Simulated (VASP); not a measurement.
# Ru (I4_1/amd) in VASP: single point with PBEsol

Aim: the single point of Ru with PBEsol.

Everything below comes from runs of VASP 6.6.1. Logs are shortened: lines on timing, memory, paths and dates and some standing lists are left out, and cuts for length are marked.

### 1 The cell of the first run

The structure is tetragonal, space group I4_1/amd (No. 141). Conventional cell: a = 4.531 Å, b = 4.531 Å, c = 2.516 Å, α = 90.00°, β = 90.00°, γ = 90.00°. Within 3.1 Å of Ru (site symmetry -4m2) lie 10 Ru at 2.35 to 2.95 Å.

### 2 Single point, PBEsol

INCAR reads:

```
  ALGO = Normal
  EDIFF = 1E-6
  ENCUT = 520
  GGA = PS
  ISIF = 2
  ISMEAR = -1
  LASPH = T
  LCHARG = F
  LREAL = F
  LWAVE = F
  NBANDS = 21
  NELM = 60
  PREC = Accurate
  SIGMA = 0.1
```

KPOINTS reads:

```
k-points
0
Gamma
  18 18 18
```

POSCAR reads:

```
Ru
1.0
   -2.2653935797      2.2653935797      1.2580465309
    2.2653935797     -2.2653935797      1.2580465309
    2.2653935797      2.2653935797     -1.2580465309
Ru
2
Direct
   -0.3750000000     -0.1250000000     -0.2500000000
    0.3750000000      0.1250000000      0.2500000000
```

Potentials or basis: VASP PAW PBE potentials, release 64 (Ru_pv).

On the command line:

```console
cat potpaw_PBE.64/Ru_pv/POTCAR > POTCAR
mpirun -np 1 vasp_std > vasp.out
```

OUTCAR:

```text
EDIFF = 1E-6
   ENCUT = 520
   GGA = PS
   ISIF = 2
   ISMEAR = -1
   LASPH = T
   LREAL = F
   NELM = 60
   PREC = Accurate

 ion  position               nearest neighbor table
   1  0.625  0.875  0.750-   2 2.35   2 2.35   2 2.35   2 2.35   2 2.95   2 2.95   2 2.95   2 2.95

   2  0.375  0.125  0.250-   1 2.35   1 2.35   1 2.35   1 2.35   1 2.95   1 2.95   1 2.95   1 2.95

  LATTYP: Found a body centered tetragonal cell.
 ALAT       =     4.5307871594
 C/A-ratio  =     0.5553324341

  Lattice vectors:

 A1 = (  -2.2653935797,   2.2653935797,   1.2580465309)
 A2 = (   2.2653935797,  -2.2653935797,   1.2580465309)
 A3 = (   2.2653935797,   2.2653935797,  -1.2580465309)

Analysis of symmetry for initial positions (statically):
=====================================================================
 Subroutine PRICEL returns:
 Original cell was already a primitive cell.

 Routine SETGRP: Setting up the symmetry group for a
 body centered tetragonal supercell.

 Subroutine GETGRP returns: Found 16 space group operations
 (whereof  4 operations were pure point group operations)
 out of a pool of 16 trial point group operations.

The static configuration has the point symmetry C_2h.
 The point group associated with its full space group is D_4h.

Analysis of symmetry for dynamics (positions and initial velocities):
=====================================================================
 Subroutine PRICEL returns:
 Original cell was already a primitive cell.

 Routine SETGRP: Setting up the symmetry group for a
 body centered tetragonal supercell.

 Subroutine GETGRP returns: Found 16 space group operations
 (whereof  4 operations were pure point group operations)
 out of a pool of 16 trial point group operations.

The dynamic configuration has the point symmetry C_2h.
 The point group associated with its full space group is D_4h.

 Subroutine INISYM returns: Found 16 space group operations
 (whereof  4 operations are pure point group operations),
 and found     1 'primitive' translations

----------------------------------------------------------------------------------------

                                     Primitive cell

  volume of cell :      25.8252

[... 80 lines left out ...]
   ISTART =      0    job   : 0-new  1-cont  2-samecut
   ICHARG =      2    charge: 1-file 2-atom 10-const
   ISPIN  =      1    spin polarized calculation?
   LNONCOLLINEAR =      F non collinear calculations
   LSORBIT =      F    spin-orbit coupling
   LASPH  =      T    aspherical Exc in radial PAW
   ENCUT  =  520.0 eV  38.22 Ry    6.18 a.u.   6.40  6.40  6.40*2*pi/ulx,y,z
   NELM   =     60;   NELMIN=  2; NELMDL= -5     # of ELM steps
   EDIFF  = 0.1E-05   stopping-criterion for ELM
   LREAL  =      F    real-space projection
   EDIFFG = 0.1E-04   stopping-criterion for IOM
   NSW    =      0    number of steps for IOM
   IBRION =     -1    ionic relax: 0-MD 1-quasi-New 2-CG
   NFREE  =      0    steps in history (QN), initial steepest desc. (CG)
   ISIF   =      2    stress and relaxation
   ISYM   =      2    0-nonsym 1-usesym 2-fastsym
   POTIM  = 0.5000    time-step for ionic-motion
   TEBEG  =    0.0;   TEEND  =   0.0 temperature during run
   PSTRESS=    0.0 pullay stress
   NELECT =      28.0000    total number of electrons
   NUPDOWN=      -1.0000    fix difference up-down
   EMIN   =  10.00;   EMAX   =-10.00  energy-range for DOS
   EFERMI =   0.00;   METHOD = LEGACY
   ISMEAR =    -1;   SIGMA  =   0.10  broadening in eV -4-tet -1-fermi 0-gaus
   EFERMI_NEDOS =   21; number of points for ismear=-14 and -15
   IALGO  =     38    algorithm
   IMIX   =      4    mixing-type and parameters
     AMIX     =   0.40;   BMIX     =  1.00
     AMIX_MAG =   1.60;   BMIX_MAG =  1.00
  volume/ion in A,a.u.               =      12.91        87.14
  Fermi-wavevector in a.u.,A,eV,Ry     =   1.681820  3.178179 38.484328  2.828518
  Thomas-Fermi vector in A             =   2.765309
   LORBIT       =      0    0 simple, 1 ext, 2 COOP (PROOUT), +10 PAW based schemes
   GGA     = PS    functional components
   LHFCALC =     F    Hartree Fock is set to
   AEXX    =    0.0000 exact exchange contribution
   IVDW    =     0    specifies the selected vdW correction
   LEPSILON=     F    determine dielectric tensor
   LRPA    =     F    only Hartree local field effects (RPA)
 non-spin polarized calculation
  energy-cutoff  :      520.00
  volume of cell :       25.83
 maximum number of plane-waves:       713
 NGX is ok and might be reduce to    28

 number of electron      28.0000008 magnetization

 Free energy of the ion-electron system (eV)
  ---------------------------------------------------
  ext. energy  EPLUGINS =         0.00000000
  ---------------------------------------------------
  free energy    TOTEN  =       -17.81289035 eV

  energy without entropy =      -17.70945704  energy(sigma->0) =      -17.76117370

 E-fermi :  13.7908     XC(G=0): -14.4860

 val. band max:       13.7905968109   @ k =   0.0556   0.0000  -0.0000
 cond. band min:      13.7911496509   @ k =  -0.1111   0.4444   0.1111
 fundamental gap:      0.0005528400
 Fermi energy:        13.7907579375

 k-point     1 :       0.0000    0.0000    0.0000
  band No.  band energies     occupation
      1     -30.0398      2.00000
      2     -30.0398      2.00000
      3     -28.6640      2.00000
      4     -28.6387      2.00000
      5     -28.4931      2.00000
      6     -28.4931      2.00000
[... 565 lines left out ...]
     20      24.3864      0.00000
     21      24.3925      0.00000

 [... further k-points ...]

------------------------ aborting loop because EDIFF is reached ----------------------------------------

  FORCE on cell =-STRESS in cart. coord.  units (eV):
  Direction    XX          YY          ZZ          XY          YZ          ZX
  --------------------------------------------------------------------------------------
  -------------------------------------------------------------------------------------
  Total        8.5229826      8.5229826      8.4222951      0.0000000      0.0000000     -0.0000000
  in kB      528.7594676    528.7594676    522.5128931      0.0000000      0.0000000     -0.0000000
  external PRESSURE =     526.6772761 kB  Pullay stress =       0.0000000 kB

 VOLUME and BASIS-vectors are now :
 -----------------------------------------------------------------------------
  energy-cutoff  :      520.00
  volume of cell :       25.83
      direct lattice vectors                 reciprocal lattice vectors
    -2.265393580  2.265393580  1.258046531     0.000000000  0.220712200  0.397441579
     2.265393580 -2.265393580  1.258046531     0.220712200  0.000000000  0.397441579
     2.265393580  2.265393580 -1.258046531     0.220712200  0.220712200  0.000000000

 POSITION                                       TOTAL-FORCE (eV/Angst)
 -----------------------------------------------------------------------------------
      2.26539      1.13270      0.94353        -0.000000      0.000000      0.000000
     -0.00000      1.13270      0.31451         0.000000     -0.000000     -0.000000
 -----------------------------------------------------------------------------------
    total drift:                                0.000000      0.000000     -0.000000

  FREE ENERGIE OF THE ION-ELECTRON SYSTEM (eV)
  ---------------------------------------------------
  free  energy   TOTEN  =       -17.8128903530 eV

  energy  without entropy=      -17.7094570419  energy(sigma->0) =      -17.76117370
```

OSZICAR:

```text
N       E                     dE             d eps       ncg     rms          rms(c)
DAV:   1     0.290254850635E+03    0.29025E+03   -0.17373E+04 20168   0.149E+03
DAV:   2    -0.128400809085E+02   -0.30309E+03   -0.29398E+03 20920   0.450E+02
DAV:   3    -0.186937853161E+02   -0.58537E+01   -0.58138E+01 23635   0.701E+01
DAV:   4    -0.187371232970E+02   -0.43338E-01   -0.43259E-01 25137   0.581E+00
DAV:   5    -0.187376826466E+02   -0.55935E-03   -0.55677E-03 22294   0.595E-01    0.244E+01
DAV:   6    -0.178988879931E+02    0.83879E+00   -0.17235E+00 22960   0.127E+01    0.965E+00
DAV:   7    -0.178205707701E+02    0.78317E-01   -0.33581E-01 22853   0.459E+00    0.220E+00
DAV:   8    -0.178140850010E+02    0.64858E-02   -0.35642E-02 21634   0.196E+00    0.488E-01
DAV:   9    -0.178128874385E+02    0.11976E-02   -0.20426E-03 23142   0.492E-01    0.247E-02
DAV:  10    -0.178128917802E+02   -0.43417E-05   -0.17234E-05 23461   0.386E-02    0.801E-03
DAV:  11    -0.178128906739E+02    0.11063E-05   -0.21792E-06 20562   0.134E-02    0.141E-03
DAV:  12    -0.178128903530E+02    0.32086E-06   -0.77834E-08 12715   0.305E-03
   1 F= -.17812890E+02 E0= -.17761174E+02  d E =-.103433E+00
```

stdout:

```text
POSCAR found type information on POSCAR Ru
 POSCAR found :  1 types and       2 ions
 scaLAPACK will be used
 -----------------------------------------------------------------------------
|                                                                             |
|                                                                             |
|     You enforced a specific xc type in the INCAR file but a different       |
|     I HOPE YOU KNOW WHAT YOU ARE DOING!                                     |
|                                                                             |
 -----------------------------------------------------------------------------

 LDA part: xc-table for (Slater+PW92), standard interpolation
 POSCAR, INCAR and KPOINTS ok, starting setup
 FFT: planning ... GRIDC
 FFT: planning ... GRID_SOFT
 FFT: planning ... GRID
 WAVECAR not read
 entering main loop
```

Wall time 5.2 min (1 thread of Intel Xeon Platinum 8375C at 2.90GHz (Ice Lake), shared host); peak memory 0.32 GiB.

Results:

```yaml
Free_energy: -17.8129 eV
Pressure: 52.7 GPa
Band_gap_on_the_k_mesh: zero (bands 14 and 15 overlap by 2.00 eV)
```

Levels at points of the mesh, in eV from the Fermi level:
| k point | band 10 | band 11 | band 12 | band 13 | band 14 | band 15 | band 16 | band 17 | band 18 | band 19 |
| --- | --- | --- | --- | --- | --- | --- | --- | --- | --- | --- |
| (0.00, 0.00, 0.00) | -5.00 | -4.37 | -0.47 | -0.47 | -0.40 | -0.40 | 2.50 | 4.05 | 7.53 | 7.53 |
| (0.50, 0.00, 0.00) | -4.39 | -2.53 | -1.82 | -0.41 | -0.05 | 1.63 | 1.66 | 4.51 | 8.63 | 10.01 |
| (0.50, 0.50, 0.00) | -4.48 | -3.23 | -3.23 | -0.64 | -0.64 | 0.93 | 0.93 | 1.52 | 1.52 | 10.60 |
| (0.50, 0.50, 0.50) | -4.33 | -1.03 | -1.03 | -0.34 | -0.34 | 0.13 | 0.13 | 0.39 | 0.39 | 9.90 |

Caveat: the cell stands under pressure; the PAW data sets were made with another functional, which shifts forces and pressure a little.
